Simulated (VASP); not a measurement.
# Al2P3 (Amm2) in VASP: density of states with PBE

Aim: the density of states of Al2P3 with PBE.

Program: VASP 6.6.1. These are calculated values, not measurements. Logs are shortened: lines on timing, memory, paths and dates and some standing lists are left out, and cuts for length are marked.

### Step 1. The cell of the first run

It takes space group Amm2 (No. 38, orthorhombic). Conventional cell: a = 3.219 Å, b = 11.141 Å, c = 5.057 Å, α = 90.00°, β = 90.00°, γ = 90.00°. Al (site symmetry m) has 5 P at 2.39 to 2.65 Å and 1 Al at 3.10 Å within 3.2 Å. P (site symmetry m) has 3 Al at 2.39 to 2.65 Å and 2 P at 2.83 Å within 3.2 Å. Within 3.2 Å of P (site symmetry mm2) lie 4 Al at 2.45 Å and 4 P at 2.83 Å.

### Step 2. Density of states, PBE

POSCAR

```
Al2P3
1.0
    3.2192286159      0.0000000000      0.0000000000
    0.0000000000      5.5704235226      2.5284900081
    0.0000000000     -5.5704235226      2.5284900081
Al P
2 3
Direct
    0.5000000000      0.1610708019      0.8827582557
    0.5000000000      0.8827582557      0.1610708019
    0.5000000000      0.6451209230      0.3521812551
    0.5000000000      0.3521812551      0.6451209230
    0.0000000000      0.8253641941      0.8253641941
```

INCAR.step1

```
ALGO = Normal
EDIFF = 1E-6
ENCUT = 520
GGA = PE
ISIF = 2
ISMEAR = 0
LASPH = T
LCHARG = T
LREAL = F
LWAVE = F
NBANDS = 18
NELM = 80
PREC = Accurate
SIGMA = 0.1
```

KPOINTS.step1

```
k-points
0
Gamma
  12 8 8
```

INCAR.step2

```
ALGO = Normal
EDIFF = 1E-6
ENCUT = 520
GGA = PE
ICHARG = 11
ISIF = 2
ISMEAR = -5
LASPH = T
LCHARG = F
LORBIT = 10
LREAL = F
LWAVE = F
NEDOS = 1001
NELM = 80
PREC = Accurate
SIGMA = 0.1
```

KPOINTS.step2

```
k-points
0
Gamma
  18 12 12
```

Potentials or basis: VASP PAW PBE potentials, release 64 (Al, P).

On the command line:

```sh
cat potpaw_PBE.64/Al/POTCAR potpaw_PBE.64/P/POTCAR > POTCAR
cp INCAR.step1 INCAR
cp KPOINTS.step1 KPOINTS
mpirun -np 1 vasp_std > vasp.out
cp INCAR.step2 INCAR
cp KPOINTS.step2 KPOINTS
mpirun -np 1 vasp_std > vasp.out
```

OUTCAR:

```text
EDIFF = 1E-6
   ENCUT = 520
   GGA = PE
   ICHARG = 11
   ISIF = 2
   ISMEAR = -5
   LASPH = T
   LORBIT = 10
   LREAL = F
   NELM = 80
   PREC = Accurate

 ion  position               nearest neighbor table
   1  0.500  0.161  0.883-   4 2.39   3 2.41   5 2.45   5 2.45   3 2.65   2 3.10
   2  0.500  0.883  0.161-   3 2.39   4 2.41   5 2.45   5 2.45   4 2.65   1 3.10
   3  0.500  0.645  0.352-   2 2.39   1 2.41   1 2.65   5 2.83   5 2.83
   4  0.500  0.352  0.645-   1 2.39   2 2.41   2 2.65   5 2.83   5 2.83
   5  0.000  0.825  0.825-   1 2.45   2 2.45   1 2.45   2 2.45   3 2.83   4 2.83   3 2.83   4 2.83

  LATTYP: Found a base centered orthorhombic cell.
 ALAT       =     5.0569800162
 B/A-ratio  =     2.2030632926
 C/A-ratio  =     0.6365911286

  Lattice vectors:

 A1 = (   0.0000000000,   5.5704235226,   2.5284900081)
 A2 = (   0.0000000000,  -5.5704235226,   2.5284900081)
 A3 = (   3.2192286159,   0.0000000000,   0.0000000000)

Analysis of symmetry for initial positions (statically):
=====================================================================
 Subroutine PRICEL returns:
 Original cell was already a primitive cell.

 Routine SETGRP: Setting up the symmetry group for a
 base centered orthorhombic supercell.

 Subroutine GETGRP returns: Found  4 space group operations
 (whereof  4 operations were pure point group operations)
 out of a pool of  8 trial point group operations.

The static configuration has the point symmetry C_2v.

Analysis of symmetry for dynamics (positions and initial velocities):
=====================================================================
 Subroutine PRICEL returns:
 Original cell was already a primitive cell.

 Routine SETGRP: Setting up the symmetry group for a
 base centered orthorhombic supercell.

 Subroutine GETGRP returns: Found  4 space group operations
 (whereof  4 operations were pure point group operations)
 out of a pool of  8 trial point group operations.

The dynamic configuration has the point symmetry C_2v.

 Subroutine INISYM returns: Found  4 space group operations
 (whereof  4 operations are pure point group operations),
 and found     1 'primitive' translations

----------------------------------------------------------------------------------------

                                     Primitive cell

  volume of cell :      90.6841

  direct lattice vectors                    reciprocal lattice vectors
     3.219228616  0.000000000  0.000000000     0.310633422  0.000000000  0.000000000
     0.000000000  5.570423523  2.528490008     0.000000000  0.089759782  0.197746480
     0.000000000 -5.570423523  2.528490008     0.000000000 -0.089759782  0.197746480

  length of vectors
     3.219228616  6.117424290  6.117424290     0.310633422  0.217164659  0.217164659

  position of ions in fractional coordinates (direct lattice)
     0.500000000  0.161070802  0.882758256
     0.500000000  0.882758256  0.161070802
     0.500000000  0.645120923  0.352181255
     0.500000000  0.352181255  0.645120923
     0.000000000  0.825364194  0.825364194

  ion indices of the primitive-cell ions
   primitive index   ion index
                 1           1
                 2           2
                 3           3
                 4           4
                 5           5

----------------------------------------------------------------------------------------

 KPOINTS: k-points

Automatic generation of k-mesh.
 Grid dimensions read from file:
 generate k-points for:   18   12   12

 Generating k-lattice:

  Cartesian coordinates                     Fractional coordinates (reciprocal lattice)
     0.017257412  0.000000000  0.000000000     0.055555556  0.000000000  0.000000000
     0.000000000  0.007479982  0.016478873     0.000000000  0.083333333  0.000000000
     0.000000000 -0.007479982  0.016478873     0.000000000  0.000000000  0.083333333

  Length of vectors
     0.017257412  0.018097055  0.018097055

  Shift w.r.t. Gamma in fractional coordinates (k-lattice)
     0.000000000  0.000000000  0.000000000

 TETIRR: Found   3888 inequivalent tetrahedra from    15552

 Subroutine IBZKPT returns following result:
 ===========================================

 Found    430 irreducible k-points:

 Following reciprocal coordinates:
            Coordinates               Weight
  0.000000  0.000000  0.000000      1.000000
  0.055556  0.000000  0.000000      2.000000
  0.111111  0.000000  0.000000      2.000000
  0.166667  0.000000  0.000000      2.000000
  0.222222  0.000000  0.000000      2.000000
  0.277778  0.000000  0.000000      2.000000
[... 16 lines left out ...]
  0.111111  0.166667 -0.000000      8.000000
  0.166667  0.166667 -0.000000      8.000000
 [... further k-points ...]
   k-points           NKPTS =    430   k-points in BZ     NKDIM =    430   number of bands    NBANDS=     14
   number of dos      NEDOS =   1001   number of ions     NIONS =      5
   total plane-waves  NPLWV =  55296
   dimension x,y,z NGX =    24 NGY =   48 NGZ =   48
   dimension x,y,z NGXF=    48 NGYF=   96 NGZF=   96
   ions per type =               2   3
   NGX,Y,Z   is equivalent  to a cutoff of  12.39, 13.04, 13.04 a.u.
   NGXF,Y,Z  is equivalent  to a cutoff of  24.79, 26.09, 26.09 a.u.
 SYSTEM =  unknown system
   PREC   = accura    normal or accurate (medium, high low for compatibility)
   ISTART =      0    job   : 0-new  1-cont  2-samecut
   ICHARG =     11    charge: 1-file 2-atom 10-const
   ISPIN  =      1    spin polarized calculation?
   LNONCOLLINEAR =      F non collinear calculations
   LSORBIT =      F    spin-orbit coupling
   LASPH  =      T    aspherical Exc in radial PAW
   ENCUT  =  520.0 eV  38.22 Ry    6.18 a.u.   5.99 11.37 11.37*2*pi/ulx,y,z
   NELM   =     80;   NELMIN=  2; NELMDL=  0     # of ELM steps
   EDIFF  = 0.1E-05   stopping-criterion for ELM
   LREAL  =      F    real-space projection
   EDIFFG = 0.1E-04   stopping-criterion for IOM
   NSW    =      0    number of steps for IOM
   IBRION =     -1    ionic relax: 0-MD 1-quasi-New 2-CG
   NFREE  =      0    steps in history (QN), initial steepest desc. (CG)
   ISIF   =      2    stress and relaxation
   ISYM   =      2    0-nonsym 1-usesym 2-fastsym
   POTIM  = 0.5000    time-step for ionic-motion
   TEBEG  =    0.0;   TEEND  =   0.0 temperature during run
   PSTRESS=    0.0 pullay stress
   NELECT =      21.0000    total number of electrons
   NUPDOWN=      -1.0000    fix difference up-down
   EMIN   =  10.00;   EMAX   =-10.00  energy-range for DOS
   EFERMI =   0.00;   METHOD = LEGACY
   ISMEAR =    -5;   SIGMA  =   0.10  broadening in eV -4-tet -1-fermi 0-gaus
   EFERMI_NEDOS =   21; number of points for ismear=-14 and -15
   IALGO  =     38    algorithm
   IMIX   =      4    mixing-type and parameters
     AMIX     =   0.40;   BMIX     =  1.00
     AMIX_MAG =   1.60;   BMIX_MAG =  1.00
  volume/ion in A,a.u.               =      18.14       122.39
  Fermi-wavevector in a.u.,A,eV,Ry     =   1.005320  1.899779 13.750967  1.010668
  Thomas-Fermi vector in A             =   2.137992
   LORBIT       =     10    0 simple, 1 ext, 2 COOP (PROOUT), +10 PAW based schemes
   GGA     = PE    functional components
   LHFCALC =     F    Hartree Fock is set to
   AEXX    =    0.0000 exact exchange contribution
   IVDW    =     0    specifies the selected vdW correction
   LEPSILON=     F    determine dielectric tensor
   LRPA    =     F    only Hartree local field effects (RPA)
 non-spin polarized calculation
 Fermi weights with tetrahedron method with Bloechl corrections
  energy-cutoff  :      520.00
  volume of cell :       90.68
 maximum number of plane-waves:      2474
 NGX is ok and might be reduce to    24

 number of electron      20.9999999 magnetization

 Free energy of the ion-electron system (eV)
  ---------------------------------------------------
  ext. energy  EPLUGINS =         0.00000000
  ---------------------------------------------------
  free energy    TOTEN  =       -22.75396789 eV

  energy without entropy =      -22.75396789  energy(sigma->0) =      -22.75396789

 E-fermi :   6.4272     XC(G=0):  -9.9786

 val. band max:        6.4624136159   @ k =   0.2778   0.4167   0.2500
 cond. band min:       6.3684325022   @ k =   0.5000   0.4167   0.1667
 fundamental gap:     -0.0939811136
 Fermi energy:         6.4271566597

 k-point     1 :       0.0000    0.0000    0.0000
  band No.  band energies     occupation
      1      -6.9652      2.00000
      2      -3.5404      2.00000
      3      -3.4915      2.00000
      4       0.4846      2.00000
      5       0.7036      2.00000
      6       1.7042      2.00000
      7       2.2550      2.00000
      8       5.5156      2.00000
      9       6.8804      0.00000
     10       7.3903      0.00000
     11       8.6024      0.00000
     12       8.6142      0.00000
     13       9.4730      0.00000
     14       9.5874      0.00000

 k-point     2 :       0.0556    0.0000    0.0000
  band No.  band energies     occupation
      1      -6.9271      2.00000
      2      -3.5098      2.00000
      3      -3.4689      2.00000
      4       0.5193      2.00000
      5       0.7417      2.00000
      6       1.7347      2.00000
      7       2.2837      2.00000
      8       5.0756      2.00000
      9       6.8552      0.00000
     10       7.5694      0.00000
     11       8.2724      0.00000
     12       8.3190      0.00000
     13       9.6146      0.00000
     14       9.6759      0.00000

 k-point     3 :       0.1111    0.0000    0.0000
  band No.  band energies     occupation
      1      -6.8132      2.00000
      2      -3.4194      2.00000
      3      -3.4043      2.00000
      4       0.6226      2.00000
      5       0.8554      2.00000
      6       1.8250      2.00000
      7       2.3665      2.00000
      8       4.1983      2.00000
      9       6.7277     -0.02656
     10       7.4137      0.00000
     11       7.7526      0.00000
     12       7.8616      0.00000
     13       9.7872      0.00000
     14       9.8242      0.00000
[... 324 lines left out ...]
 k-point    23 :       0.1111    0.1667   -0.0000
  band No.  band energies     occupation
      1      -6.6856      2.00000
      2      -3.8000      2.00000
      3      -3.2875      2.00000
      4      -0.0223      2.00000
      5       0.6418      2.00000
      6       2.7456      2.00000
      7       3.3282      2.00000
      8       4.2771      2.00000
      9       5.9968      2.07066
     10       7.1501     -0.04684
     11       7.4639      0.00000
     12       7.9064      0.00000
     13       9.6721      0.00000
     14      10.3333      0.00000

 k-point    24 :       0.1667    0.1667   -0.0000
  band No.  band energies     occupation
      1      -6.4973      2.00000
      2      -3.6697      2.00000
      3      -3.1663      2.00000
      4       0.1548      2.00000
      5       0.8118      2.00000
      6       2.8191      2.00000
      7       3.1735      2.00000
      8       3.6642      2.00000
      9       5.7727      2.01071
     10       6.6082      0.49359
     11       6.8458     -0.04715
     12       7.6387      0.00000
     13       9.6900      0.00000
     14       9.9198      0.00000

 [... further k-points ...]

------------------------ aborting loop because EDIFF is reached ----------------------------------------

  FORCE on cell =-STRESS in cart. coord.  units (eV):
  Direction    XX          YY          ZZ          XY          YZ          ZX
  --------------------------------------------------------------------------------------
  -------------------------------------------------------------------------------------
  Total       -0.0775860     -0.2338775      0.0228891      0.0000000      0.0000000      0.0000000
  in kB       -1.3707645     -4.1320712      0.4043967      0.0000000      0.0000000      0.0000000
  external PRESSURE =      -1.6994797 kB  Pullay stress =       0.0000000 kB

 VOLUME and BASIS-vectors are now :
 -----------------------------------------------------------------------------
  energy-cutoff  :      520.00
  volume of cell :       90.68
      direct lattice vectors                 reciprocal lattice vectors
     3.219228616  0.000000000  0.000000000     0.310633422  0.000000000  0.000000000
     0.000000000  5.570423523  2.528490008     0.000000000  0.089759782  0.197746480
     0.000000000 -5.570423523  2.528490008     0.000000000 -0.089759782  0.197746480

 POSITION                                       TOTAL-FORCE (eV/Angst)
 -----------------------------------------------------------------------------------
      1.60961     -4.02010      2.63931         0.000000     -0.009155      0.013062
      1.60961      4.02010      2.63931         0.000000      0.009155      0.013062
      1.60961      1.63180      2.52167         0.000000      0.008797     -0.033797
      1.60961     -1.63180      2.52167         0.000000     -0.008797     -0.033797
      0.00000      0.00000      4.17385         0.000000      0.000000      0.041469
 -----------------------------------------------------------------------------------
    total drift:                               -0.000000     -0.000000      0.002868

  FREE ENERGIE OF THE ION-ELECTRON SYSTEM (eV)
  ---------------------------------------------------
  free  energy   TOTEN  =       -22.7539678862 eV

  energy  without entropy=      -22.7539678862  energy(sigma->0) =      -22.75396789

 total charge

# of ion       s       p       d       tot
------------------------------------------
    1        0.407   0.350   0.000   0.757
    2        0.407   0.350   0.000   0.757
    3        1.092   1.346   0.000   2.438
    4        1.092   1.346   0.000   2.438
    5        1.073   1.386   0.000   2.459
--------------------------------------------------
tot          4.071   4.778   0.000   8.849
```

Run time: 3.3 min. Hardware: 1 thread of Intel Xeon 6975P-C (Granite Rapids), shared host; peak memory 0.58 GiB.

What came out:

```
Valence electrons inside the program's atomic spheres : Al 0.76; P 2.44, 2.46
```

Caveat: tetrahedron occupations give inexact forces and stress in metals.
